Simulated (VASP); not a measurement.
# CmC (Pm-3m) in VASP: further runs

CmC is run at these levels: PBEsol; tasks: single point.

Everything below comes from runs of VASP 6.6.1. Logs are shortened: lines on timing, memory, paths and dates and some standing lists are left out, and cuts for length are marked.

### Step 1. The cell of the first run

The structure is cubic, space group Pm-3m (No. 221). The conventional cell has a = 3.143 Å, b = 3.143 Å, c = 3.143 Å, α = 90.00°, β = 90.00°, γ = 90.00°. Cm (site symmetry m-3m) has 8 C at 2.72 Å and 6 Cm at 3.14 Å within 3.6 Å. Within 3.6 Å of C (site symmetry m-3m) lie 8 Cm at 2.72 Å and 6 C at 3.14 Å.

### Step 2. Single point, PBEsol, collinear spin

Input file INCAR:

```
  PREC = Accurate
  ENCUT = 520
  EDIFF = 1E-6
  ISMEAR = 0
  SIGMA = 0.05
  LREAL = False
  LASPH = True
  NELM = 150
  ALGO = Normal
  ISIF = 2
  LWAVE = False
  LCHARG = False
  ISPIN = 2
  MAGMOM = 6 0
  LORBIT = 11
  LMAXMIX = 6
  GGA = PS
  NBANDS = 22
```

Input file KPOINTS:

```
regular mesh
0
Gamma
  10 10 10
```

Input file POSCAR:

```
CmC
1.0
    3.1431229832      0.0000000000      0.0000000000
    0.0000000000      3.1431229832      0.0000000000
    0.0000000000      0.0000000000      3.1431229832
Cm C
1 1
Direct
    0.0000000000      0.0000000000      0.0000000000
    0.5000000000      0.5000000000      0.5000000000
```

Potentials or basis: VASP PAW PBE potentials, release 64 (Cm, C).

Launch:

```
> cat potpaw_PBE.64/Cm/POTCAR potpaw_PBE.64/C/POTCAR > POTCAR
> mpirun -np 1 vasp_std > vasp.out
```

OUTCAR:

```text
PREC = Accurate
   ENCUT = 520
   EDIFF = 1E-6
   ISMEAR = 0
   LREAL = False
   LASPH = True
   NELM = 150
   ISIF = 2
   ISPIN = 2
   LORBIT = 11
   GGA = PS

 ion  position               nearest neighbor table
   1  0.000  0.000  0.000-   2 2.72   2 2.72   2 2.72   2 2.72   2 2.72   2 2.72   2 2.72   2 2.72

   2  0.500  0.500  0.500-   1 2.72   1 2.72   1 2.72   1 2.72   1 2.72   1 2.72   1 2.72   1 2.72

  LATTYP: Found a simple cubic cell.
 ALAT       =     3.1431229832

  Lattice vectors:

 A1 = (   3.1431229832,   0.0000000000,   0.0000000000)
 A2 = (   0.0000000000,   3.1431229832,   0.0000000000)
 A3 = (   0.0000000000,   0.0000000000,   3.1431229832)

Analysis of symmetry for initial positions (statically):
=====================================================================
 Subroutine PRICEL returns:
 Original cell was already a primitive cell.

 Routine SETGRP: Setting up the symmetry group for a
 simple cubic supercell.

 Subroutine GETGRP returns: Found 48 space group operations
 (whereof 48 operations were pure point group operations)
 out of a pool of 48 trial point group operations.

The static configuration has the point symmetry O_h .

Analysis of symmetry for dynamics (positions and initial velocities):
=====================================================================
 Subroutine PRICEL returns:
 Original cell was already a primitive cell.

 Routine SETGRP: Setting up the symmetry group for a
 simple cubic supercell.

 Subroutine GETGRP returns: Found 48 space group operations
 (whereof 48 operations were pure point group operations)
 out of a pool of 48 trial point group operations.

The dynamic configuration has the point symmetry O_h .

Analysis of structural, dynamic, and magnetic symmetry:
=====================================================================
 Subroutine PRICEL returns:
 Original cell was already a primitive cell.

 Routine SETGRP: Setting up the symmetry group for a
 simple cubic supercell.

 Subroutine GETGRP returns: Found 48 space group operations
 (whereof 48 operations were pure point group operations)
 out of a pool of 48 trial point group operations.

The overall configuration has the point symmetry O_h .

 Subroutine INISYM returns: Found 48 space group operations
 (whereof 48 operations are pure point group operations),
 and found     1 'primitive' translations

----------------------------------------------------------------------------------------

                                     Primitive cell

  volume of cell :      31.0516

  direct lattice vectors                    reciprocal lattice vectors
     3.143122983  0.000000000  0.000000000     0.318154907  0.000000000  0.000000000
     0.000000000  3.143122983  0.000000000     0.000000000  0.318154907  0.000000000
     0.000000000  0.000000000  3.143122983     0.000000000  0.000000000  0.318154907

  length of vectors
     3.143122983  3.143122983  3.143122983     0.318154907  0.318154907  0.318154907

  position of ions in fractional coordinates (direct lattice)
     0.000000000  0.000000000  0.000000000
     0.500000000  0.500000000  0.500000000

  ion indices of the primitive-cell ions
   primitive index   ion index
                 1           1
                 2           2

----------------------------------------------------------------------------------------

 KPOINTS: regular mesh

Automatic generation of k-mesh.
 Grid dimensions read from file:
 generate k-points for:   10   10   10

 Generating k-lattice:

  Cartesian coordinates                     Fractional coordinates (reciprocal lattice)
     0.031815491  0.000000000  0.000000000     0.100000000  0.000000000  0.000000000
     0.000000000  0.031815491  0.000000000     0.000000000  0.100000000  0.000000000
     0.000000000  0.000000000  0.031815491     0.000000000  0.000000000  0.100000000

  Length of vectors
     0.031815491  0.031815491  0.031815491

  Shift w.r.t. Gamma in fractional coordinates (k-lattice)
     0.000000000  0.000000000  0.000000000

 Subroutine IBZKPT returns following result:
 ===========================================

 Found     56 irreducible k-points:

 Following reciprocal coordinates:
            Coordinates               Weight
  0.000000  0.000000  0.000000      1.000000
  0.100000  0.000000  0.000000      6.000000
  0.200000  0.000000  0.000000      6.000000
  0.300000  0.000000  0.000000      6.000000
  0.400000  0.000000  0.000000      6.000000
  0.500000  0.000000  0.000000      3.000000
[... 16 lines left out ...]
  0.200000  0.100000  0.100000     24.000000
  0.300000  0.100000  0.100000     24.000000
 [... further k-points ...]
   k-points           NKPTS =     56   k-points in BZ     NKDIM =     56   number of bands    NBANDS=     22
   number of dos      NEDOS =    301   number of ions     NIONS =      2
   total plane-waves  NPLWV =  13824
   dimension x,y,z NGX =    24 NGY =   24 NGZ =   24
   dimension x,y,z NGXF=    48 NGYF=   48 NGZF=   48
   ions per type =               1   1
   NGX,Y,Z   is equivalent  to a cutoff of  12.69, 12.69, 12.69 a.u.
   NGXF,Y,Z  is equivalent  to a cutoff of  25.39, 25.39, 25.39 a.u.
 SYSTEM =  unknown system
   PREC   = accura    normal or accurate (medium, high low for compatibility)
   ISTART =      0    job   : 0-new  1-cont  2-samecut
   ICHARG =      2    charge: 1-file 2-atom 10-const
   ISPIN  =      2    spin polarized calculation?
   LNONCOLLINEAR =      F non collinear calculations
   LSORBIT =      F    spin-orbit coupling
   LASPH  =      T    aspherical Exc in radial PAW
   ENCUT  =  520.0 eV  38.22 Ry    6.18 a.u.   5.84  5.84  5.84*2*pi/ulx,y,z
   NELM   =    150;   NELMIN=  2; NELMDL= -5     # of ELM steps
   EDIFF  = 0.1E-05   stopping-criterion for ELM
   LREAL  =      F    real-space projection
   EDIFFG = 0.1E-04   stopping-criterion for IOM
   NSW    =      0    number of steps for IOM
   IBRION =     -1    ionic relax: 0-MD 1-quasi-New 2-CG
   NFREE  =      0    steps in history (QN), initial steepest desc. (CG)
   ISIF   =      2    stress and relaxation
   ISYM   =      2    0-nonsym 1-usesym 2-fastsym
   POTIM  = 0.5000    time-step for ionic-motion
   TEBEG  =    0.0;   TEEND  =   0.0 temperature during run
   PSTRESS=    0.0 pullay stress
   NELECT =      22.0000    total number of electrons
   NUPDOWN=      -1.0000    fix difference up-down
   EMIN   =  10.00;   EMAX   =-10.00  energy-range for DOS
[... 5 lines left out ...]
     AMIX     =   0.40;   BMIX     =  1.00
     AMIX_MAG =   1.60;   BMIX_MAG =  1.00
  volume/ion in A,a.u.               =      15.53       104.77
  Fermi-wavevector in a.u.,A,eV,Ry     =   1.459445  2.757951 28.980127  2.129979
  Thomas-Fermi vector in A             =   2.576011
   LORBIT       =     11    0 simple, 1 ext, 2 COOP (PROOUT), +10 PAW based schemes
   GGA     = PS    functional components
   LHFCALC =     F    Hartree Fock is set to
   AEXX    =    0.0000 exact exchange contribution
   IVDW    =     0    specifies the selected vdW correction
   LEPSILON=     F    determine dielectric tensor
   LRPA    =     F    only Hartree local field effects (RPA)
 spin polarized calculation
 Gauss-broadening in eV      SIGMA  =   0.05
  energy-cutoff  :      520.00
  volume of cell :       31.05
 maximum number of plane-waves:       860
 NGX is ok and might be reduce to    24
   NGX = 11   NGY = 11   NGZ = 11

 number of electron      22.0000002 magnetization       6.0358626

 Free energy of the ion-electron system (eV)
  ---------------------------------------------------
  ext. energy  EPLUGINS =         0.00000000
  ---------------------------------------------------
  free energy    TOTEN  =       -26.77601383 eV

  energy without entropy =      -26.77470089  energy(sigma->0) =      -26.77535736

 E-fermi :  10.4040     XC(G=0): -12.5092

 val. band max:       10.4037993314   @ k =   0.4000   0.4000   0.3000
 cond. band min:      10.4305801548   @ k =   0.5000   0.1000   0.0000
 fundamental gap:      0.0267808235
 Fermi energy:        10.4040138971

 spin component 1

 k-point     1 :       0.0000    0.0000    0.0000
  band No.  band energies     occupation
      1     -40.8754      1.00000
      2      -9.9913      1.00000
      3      -9.9913      1.00000
      4      -9.9913      1.00000
      5      -0.2736      1.00000
      6       8.2996      1.00000
[... 14 lines left out ...]
     21      18.4211      0.00000
     22      26.8250      0.00000

 k-point     2 :       0.1000    0.0000    0.0000
  band No.  band energies     occupation
      1     -40.8668      1.00000
      2     -10.2106      1.00000
      3      -9.9722      1.00000
      4      -9.9722      1.00000
      5      -0.0271      1.00000
      6       8.1576      1.00000
[... 14 lines left out ...]
     21      18.5205      0.00000
     22      25.7297      0.00000

 k-point     3 :       0.2000    0.0000    0.0000
  band No.  band energies     occupation
      1     -40.8441      1.00000
      2     -10.7386      1.00000
      3      -9.9217      1.00000
      4      -9.9217      1.00000
      5       0.6100      1.00000
      6       7.8064      1.00000
[... 14 lines left out ...]
     21      18.7648      0.00000
     22      23.9776      0.00000
[... 476 lines left out ...]
 k-point    23 :       0.2000    0.1000    0.1000
  band No.  band energies     occupation
      1     -40.8271      1.00000
      2     -10.6927      1.00000
      3     -10.1306      1.00000
      4     -10.0865      1.00000
      5       0.9728      1.00000
      6       7.7450      1.00000
[... 14 lines left out ...]
     21      19.8474      0.00000
     22      24.8290      0.00000

 k-point    24 :       0.3000    0.1000    0.1000
  band No.  band energies     occupation
      1     -40.7991      1.00000
      2     -11.2629      1.00000
      3     -10.0611      1.00000
      4     -10.0199      1.00000
      5       1.6589      1.00000
      6       7.1295      1.00000
[... 14 lines left out ...]
     21      19.8038      0.00000
     22      23.5233      0.00000

 [... further k-points ...]

 spin component 2

 k-point     1 :       0.0000    0.0000    0.0000
  band No.  band energies     occupation
      1     -37.4482      1.00000
      2      -7.4268      1.00000
      3      -7.4268      1.00000
      4      -7.4268      1.00000
      5      -0.6370      1.00000
      6      10.4672      0.03695
[... 14 lines left out ...]
     21      19.8145      0.00000
     22      27.2464      0.00000

 k-point     2 :       0.1000    0.0000    0.0000
  band No.  band energies     occupation
      1     -37.4381      1.00000
      2      -7.7040      1.00000
      3      -7.4028      1.00000
      4      -7.4028      1.00000
      5      -0.3629      1.00000
      6       9.8653      1.00000
[... 14 lines left out ...]
     21      19.9021      0.00000
     22      26.2627      0.00000

 k-point     3 :       0.2000    0.0000    0.0000
  band No.  band energies     occupation
      1     -37.4116      1.00000
      2      -8.3453      1.00000
      3      -7.3392      1.00000
      4      -7.3392      1.00000
      5       0.3106      1.00000
      6       8.6787      1.00000
[... 14 lines left out ...]
     21      20.1376      0.00000
     22      24.6027      0.00000
[... 476 lines left out ...]
 k-point    23 :       0.2000    0.1000    0.1000
  band No.  band energies     occupation
      1     -37.3917      1.00000
      2      -8.2887      1.00000
      3      -7.6000      1.00000
      4      -7.5268      1.00000
      5       0.6780      1.00000
      6       8.5929      1.00000
[... 14 lines left out ...]
     21      20.8246      0.00000
     22      25.4593      0.00000

 k-point    24 :       0.3000    0.1000    0.1000
  band No.  band energies     occupation
      1     -37.3590      1.00000
      2      -8.9448      1.00000
      3      -7.5096      1.00000
      4      -7.4417      1.00000
      5       1.3291      1.00000
      6       7.4999      1.00000
[... 14 lines left out ...]
     21      20.5466      0.00000
     22      24.2117      0.00000

 [... further k-points ...]

------------------------ aborting loop because EDIFF is reached ----------------------------------------

  FORCE on cell =-STRESS in cart. coord.  units (eV):
  Direction    XX          YY          ZZ          XY          YZ          ZX
  --------------------------------------------------------------------------------------
  -------------------------------------------------------------------------------------
  Total       -2.4498927     -2.4498927     -2.4498927      0.0000000      0.0000000      0.0000000
  in kB     -126.4076990   -126.4076990   -126.4076990      0.0000000      0.0000000      0.0000000
  external PRESSURE =    -126.4076990 kB  Pullay stress =       0.0000000 kB

 VOLUME and BASIS-vectors are now :
 -----------------------------------------------------------------------------
  energy-cutoff  :      520.00
  volume of cell :       31.05
      direct lattice vectors                 reciprocal lattice vectors
     3.143122983  0.000000000  0.000000000     0.318154907  0.000000000  0.000000000
     0.000000000  3.143122983  0.000000000     0.000000000  0.318154907  0.000000000
     0.000000000  0.000000000  3.143122983     0.000000000  0.000000000  0.318154907

 POSITION                                       TOTAL-FORCE (eV/Angst)
 -----------------------------------------------------------------------------------
      0.00000      0.00000      0.00000         0.000000      0.000000      0.000000
      1.57156      1.57156      1.57156         0.000000      0.000000      0.000000
 -----------------------------------------------------------------------------------
    total drift:                                0.000000      0.000000      0.000000

  FREE ENERGIE OF THE ION-ELECTRON SYSTEM (eV)
  ---------------------------------------------------
  free  energy   TOTEN  =       -26.7760138269 eV

  energy  without entropy=      -26.7747008894  energy(sigma->0) =      -26.77535736

 total charge

# of ion       s       p       d       f       tot
--------------------------------------------------
    1        2.190   6.231   0.899   7.046  16.368
    2        0.883   1.303   0.000   0.000   2.186
--------------------------------------------------
tot          3.073   7.535   0.899   7.046  18.554

 magnetization (x)

# of ion       s       p       d       f       tot
--------------------------------------------------
    1        0.035  -0.078   0.221   6.267   6.446
    2       -0.030  -0.347   0.000   0.000  -0.377
--------------------------------------------------
tot          0.005  -0.425   0.221   6.267   6.069
```

It took 89 s on 1 thread of Intel Xeon Platinum 8259CL at 2.50GHz (Skylake/Cascade Lake), shared host; peak memory 0.21 GiB.

What came out:

| Item | Value |
| --- | --- |
| Free energy | -26.7760 eV |
| Pressure | -12.6 GPa |
| Band gap on the k mesh | zero (filled and empty bands overlap) |
| Net moment | 6.04 μB per cell |
| Site moments | Cm +6.45; C -0.38 μB |
| Valence electrons inside the program's atomic spheres | Cm 16.37; C 2.19 |

Caveat: the magnetic or orbital state may not be the lowest; the cell stands under tension; the PAW data sets were made with another functional, which shifts forces and pressure a little; spin-orbit coupling is left out, which moves the levels of the heavy elements.

### Step 3. Single point, PBEsol, collinear spin (14.46 Å³/atom)

This run uses another cell than the first one, of 14.46 Å³/atom.

Input file INCAR:

```
PREC = Accurate ; ENCUT = 520
EDIFF = 1E-7 ; ISMEAR = 0
SIGMA = 0.05 ; LREAL = False
LASPH = True ; NELM = 150
ALGO = Normal ; ISIF = 2
LWAVE = False ; LCHARG = False
ISPIN = 2 ; MAGMOM = 6.72 0
LORBIT = 11 ; LMAXMIX = 6
GGA = PS ; NBANDS = 22
```

Input file KPOINTS:

```
Automatic mesh
0
Gamma
  10 10 10
```

Input file POSCAR:

```
CmC
1.0
    3.0693008400      0.0000000000      0.0000000000
    0.0000000000      3.0693008400      0.0000000000
    0.0000000000      0.0000000000      3.0693008400
Cm C
1 1
Direct
    0.0000000000      0.0000000000      0.0000000000
    0.5000000000      0.5000000000      0.5000000000
```

Potentials or basis: VASP PAW PBE potentials, release 64 (Cm, C).

Launch:

```
> cat potpaw_PBE.64/Cm/POTCAR potpaw_PBE.64/C/POTCAR > POTCAR
> mpirun -np 1 vasp_std > vasp.out
```

Run time: 100 s. Hardware: 1 thread of Intel Xeon Platinum 8259CL at 2.50GHz (Skylake/Cascade Lake), shared host; peak memory 0.21 GiB.

It converged, with:

```
Free energy                                           : -26.9011 eV
Pressure                                              : -5.9 GPa
Band gap on the k mesh                                : zero (filled and empty bands overlap)
Net moment                                            : 6.01 μB per cell
Site moments                                          : Cm +6.38; C -0.35 μB
Valence electrons inside the program's atomic spheres : Cm 16.51; C 2.22
```

Levels at points of the mesh, in eV from the Fermi level:
Spin up:
| k point | band 12 | band 13 | band 14 | band 15 | band 16 | band 17 |
| --- | --- | --- | --- | --- | --- | --- |
| (0.00, 0.00, 0.00) | -1.47 | -1.33 | -1.33 | 2.60 | 2.60 | 2.60 |
| (0.50, 0.00, 0.00) | -1.34 | -1.34 | -0.41 | -0.41 | -0.07 | 7.87 |
| (0.50, 0.50, 0.00) | -1.28 | -0.21 | 0.34 | 0.34 | 3.13 | 4.45 |
| (0.50, 0.50, 0.50) | -1.54 | -1.54 | -1.54 | -0.81 | 10.53 | 10.53 |
Spin down:
```csv
k point,band 6,band 7,band 8,band 9,band 10,band 11
"(0.00, 0.00, 0.00)",0.02,0.02,0.02,0.03,0.03,1.46
"(0.50, 0.00, 0.00)",-5.01,-0.63,-0.63,0.67,1.27,1.55
"(0.50, 0.50, 0.00)",-1.48,-1.48,-0.49,1.23,1.58,1.58
"(0.50, 0.50, 0.50)",-4.61,-4.61,-4.61,1.56,1.56,1.56
```

Caveat: the magnetic or orbital state may not be the lowest; the cell stands under tension; the PAW data sets were made with another functional, which shifts forces and pressure a little; spin-orbit coupling is left out, which moves the levels of the heavy elements.

The gap in the log of VASP goes by the Fermi energy; the results here count the filled bands.